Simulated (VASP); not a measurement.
# Nb (P6/mmm) in VASP: single point with PBE

Aim: the single point of Nb with PBE.

All numbers are computed with VASP 6.6.1; they aren't measurements. Logs are shortened: lines on timing, memory, paths and dates and some standing lists are left out, and cuts for length are marked.

### 1 The cell of the first run

Symmetry: P6/mmm, No. 191, hexagonal system. Conventional cell: a = 2.529 Å, b = 2.529 Å, c = 2.400 Å, α = 90.00°, β = 90.00°, γ = 120.00°. Nb (site symmetry 6/mmm) has 8 Nb at 2.40 to 2.53 Å within 3.2 Å.

This isn't the form of Nb at room conditions, which is bcc.

### 2 Single point, PBE

Input file INCAR:

```
SYSTEM = Nb
PREC = Accurate ; ENCUT = 500
EDIFF = 1E-6 ; ISMEAR = -1
SIGMA = 0.1 ; LREAL = .False.
LASPH = .True. ; NELM = 120
ALGO = Normal ; ISIF = 2
LWAVE = .False. ; LCHARG = .True.
GGA = PE ; LELF = .True.
LVHAR = .True. ; NBANDS = 12
GGA_COMPAT = .False.
```

Input file KPOINTS:

```
regular mesh
0
Gamma
  17 17 16
  0 0 0
```

Input file POSCAR:

```
Nb
1.0
    2.5288555126      0.0000000000      0.0000000000
   -1.2644277563      2.1900531164      0.0000000000
    0.0000000000      0.0000000000      2.4002023616
Nb
1
Direct
    0.0000000000      0.0000000000      0.0000000000
```

Potentials or basis: VASP PAW PBE potentials, release 64 (Nb_sv).

Run with:

```console
> cat potpaw_PBE.64/Nb_sv/POTCAR > POTCAR
> mpirun -np 1 vasp_std > vasp.out
```

OUTCAR:

```text
SYSTEM = Nb
   PREC = Accurate
   ENCUT = 500
   EDIFF = 1E-6
   ISMEAR = -1
   LREAL = .False.
   LASPH = .True.
   NELM = 120
   ISIF = 2
   GGA = PE

 ion  position               nearest neighbor table
   1  0.000  0.000  0.000-

  LATTYP: Found a hexagonal cell.
 ALAT       =     2.5288555126
 C/A-ratio  =     0.9491259384

  Lattice vectors:

 A1 = (   2.5288555126,   0.0000000000,   0.0000000000)
 A2 = (  -1.2644277563,   2.1900531164,   0.0000000000)
 A3 = (   0.0000000000,   0.0000000000,   2.4002023616)

Analysis of symmetry for initial positions (statically):
=====================================================================
 Subroutine PRICEL returns:
 Original cell was already a primitive cell.

 Routine SETGRP: Setting up the symmetry group for a
 hexagonal supercell.

 Subroutine GETGRP returns: Found 24 space group operations
 (whereof 24 operations were pure point group operations)
 out of a pool of 24 trial point group operations.

The static configuration has the point symmetry D_6h.

Analysis of symmetry for dynamics (positions and initial velocities):
=====================================================================
 Subroutine PRICEL returns:
 Original cell was already a primitive cell.

 Routine SETGRP: Setting up the symmetry group for a
 hexagonal supercell.

 Subroutine GETGRP returns: Found 24 space group operations
 (whereof 24 operations were pure point group operations)
 out of a pool of 24 trial point group operations.

The dynamic configuration has the point symmetry D_6h.

 Subroutine INISYM returns: Found 24 space group operations
 (whereof 24 operations are pure point group operations),
 and found     1 'primitive' translations

----------------------------------------------------------------------------------------

                                     Primitive cell

  volume of cell :      13.2931

  direct lattice vectors                    reciprocal lattice vectors
     2.528855513  0.000000000  0.000000000     0.395435799  0.228304965  0.000000000
    -1.264427756  2.190053116  0.000000000     0.000000000  0.456609930  0.000000000
     0.000000000  0.000000000  2.400202362     0.000000000  0.000000000  0.416631537

  length of vectors
     2.528855513  2.528855513  2.400202362     0.456609930  0.456609930  0.416631537

  position of ions in fractional coordinates (direct lattice)
     0.000000000  0.000000000  0.000000000

  ion indices of the primitive-cell ions
   primitive index   ion index
[... 79 lines left out ...]
   ISIF   =      2    stress and relaxation
   ISYM   =      2    0-nonsym 1-usesym 2-fastsym
   POTIM  = 0.5000    time-step for ionic-motion
   TEBEG  =    0.0;   TEEND  =   0.0 temperature during run
   PSTRESS=    0.0 pullay stress
   NELECT =      13.0000    total number of electrons
   NUPDOWN=      -1.0000    fix difference up-down
   EMIN   =  10.00;   EMAX   =-10.00  energy-range for DOS
   EFERMI =   0.00;   METHOD = LEGACY
   ISMEAR =    -1;   SIGMA  =   0.10  broadening in eV -4-tet -1-fermi 0-gaus
   EFERMI_NEDOS =   21; number of points for ismear=-14 and -15
   IALGO  =     38    algorithm
   IMIX   =      4    mixing-type and parameters
     AMIX     =   0.40;   BMIX     =  1.00
     AMIX_MAG =   1.60;   BMIX_MAG =  1.00
  volume/ion in A,a.u.               =      13.29        89.71
  Fermi-wavevector in a.u.,A,eV,Ry     =   1.624977  3.070760 35.926849  2.640549
  Thomas-Fermi vector in A             =   2.718175
   LORBIT       =      0    0 simple, 1 ext, 2 COOP (PROOUT), +10 PAW based schemes
   GGA     = PE    functional components
   LHFCALC =     F    Hartree Fock is set to
   AEXX    =    0.0000 exact exchange contribution
   IVDW    =     0    specifies the selected vdW correction
   LEPSILON=     F    determine dielectric tensor
   LRPA    =     F    only Hartree local field effects (RPA)
 non-spin polarized calculation
  energy-cutoff  :      500.00
  volume of cell :       13.29
 maximum number of plane-waves:       351
   NGX =  9   NGY =  9   NGZ =  9

 number of electron      12.9999999 magnetization

 Free energy of the ion-electron system (eV)
  ---------------------------------------------------
  ext. energy  EPLUGINS =         0.00000000
  ---------------------------------------------------
  free energy    TOTEN  =        -8.05351464 eV

  energy without entropy =       -8.02613921  energy(sigma->0) =       -8.03982693

 E-fermi :  16.5336     XC(G=0): -14.0981

 val. band max:       16.5249060121   @ k =   0.2941   0.0000   0.0625
 cond. band min:      16.5373150664   @ k =   0.2353   0.1176   0.5000
 fundamental gap:      0.0124090543
 Fermi energy:        16.5335884371

 k-point     1 :       0.0000    0.0000    0.0000
  band No.  band energies     occupation
      1     -38.7258      2.00000
      2     -12.6988      2.00000
      3     -12.5953      2.00000
      4     -12.5953      2.00000
      5      10.0357      2.00000
      6      11.5218      2.00000
      7      16.2113      1.92337
      8      16.2113      1.92337
      9      24.2541      0.00000
     10      24.2541      0.00000
     11      28.8738      0.00000
     12      34.2403      0.00000
[... 331 lines left out ...]
 k-point    24 :       0.1765    0.1765    0.0000
  band No.  band energies     occupation
      1     -38.1869      2.00000
      2     -15.0265      2.00000
      3     -13.4769      2.00000
      4     -12.3743      2.00000
      5      12.6912      2.00000
      6      13.5742      2.00000
      7      14.3029      2.00000
      8      20.2477      0.00000
      9      21.6276      0.00000
     10      22.8673      0.00000
     11      32.6437      0.00000
     12      33.2826      0.00000

 [... further k-points ...]

------------------------ aborting loop because EDIFF is reached ----------------------------------------

  FORCE on cell =-STRESS in cart. coord.  units (eV):
  Direction    XX          YY          ZZ          XY          YZ          ZX
  --------------------------------------------------------------------------------------
  -------------------------------------------------------------------------------------
  Total        9.1199122      9.1199122      9.1210126      0.0000000      0.0000000      0.0000000
  in kB     1099.1949350   1099.1949350   1099.3275551      0.0000000      0.0000000      0.0000000
  external PRESSURE =    1099.2391417 kB  Pullay stress =       0.0000000 kB

 VOLUME and BASIS-vectors are now :
 -----------------------------------------------------------------------------
  energy-cutoff  :      500.00
  volume of cell :       13.29
      direct lattice vectors                 reciprocal lattice vectors
     2.528855513  0.000000000  0.000000000     0.395435799  0.228304965  0.000000000
    -1.264427756  2.190053116  0.000000000     0.000000000  0.456609930  0.000000000
     0.000000000  0.000000000  2.400202362     0.000000000  0.000000000  0.416631537

 POSITION                                       TOTAL-FORCE (eV/Angst)
 -----------------------------------------------------------------------------------
      0.00000      0.00000      0.00000         0.000000      0.000000      0.000000
 -----------------------------------------------------------------------------------
    total drift:                                0.000000      0.000000      0.000000

  FREE ENERGIE OF THE ION-ELECTRON SYSTEM (eV)
  ---------------------------------------------------
  free  energy   TOTEN  =        -8.0535146450 eV

  energy  without entropy=       -8.0261392078  energy(sigma->0) =       -8.03982693
```

OSZICAR:

```text
N       E                     dE             d eps       ncg     rms          rms(c)
DAV:   1     0.124371468893E+03    0.12437E+03   -0.73663E+03  7184   0.110E+03
DAV:   2    -0.367763638859E+01   -0.12805E+03   -0.12255E+03  7468   0.405E+02
DAV:   3    -0.792661112453E+01   -0.42490E+01   -0.40323E+01 10104   0.660E+01
DAV:   4    -0.815180548286E+01   -0.22519E+00   -0.22383E+00  9596   0.134E+01
DAV:   5    -0.816197928354E+01   -0.10174E-01   -0.10168E-01 10548   0.234E+00    0.120E+01
DAV:   6    -0.803311689407E+01    0.12886E+00   -0.27423E-01 11356   0.707E+00    0.533E+00
DAV:   7    -0.804338504583E+01   -0.10268E-01   -0.12287E-01 11648   0.469E+00    0.109E+00
DAV:   8    -0.805346314268E+01   -0.10078E-01   -0.18255E-02  8076   0.177E+00    0.145E-01
DAV:   9    -0.805352048756E+01   -0.57345E-04   -0.16380E-03  9700   0.318E-01    0.102E-01
DAV:  10    -0.805352771096E+01   -0.72234E-05   -0.93286E-05  8584   0.139E-01    0.404E-02
DAV:  11    -0.805351495101E+01    0.12760E-04   -0.15235E-05 10828   0.530E-02    0.800E-03
DAV:  12    -0.805351464495E+01    0.30606E-06   -0.41904E-07  5640   0.842E-03
   1 F= -.80535146E+01 E0= -.80398269E+01  d E =-.273754E-01
```

stdout:

```text
POSCAR found type information on POSCAR Nb
 POSCAR found :  1 types and       1 ions
 scaLAPACK will be used
 LDA part: xc-table for (Slater+PW92), standard interpolation
 POSCAR, INCAR and KPOINTS ok, starting setup
 FFT: planning ... GRIDC
 FFT: planning ... GRID_SOFT
 FFT: planning ... GRID
 WAVECAR not read
 entering main loop
```

It took 34 s on 1 thread of Intel Xeon (Emerald Rapids), shared host; peak memory 0.15 GiB.

What came out:

```yaml
Free_energy: -8.0535 eV
Pressure: 109.9 GPa
Band_gap_on_the_k_mesh: zero (an odd number of electrons rules out a gap without spin polarisation)
```

Caveat: the cell stands under pressure.
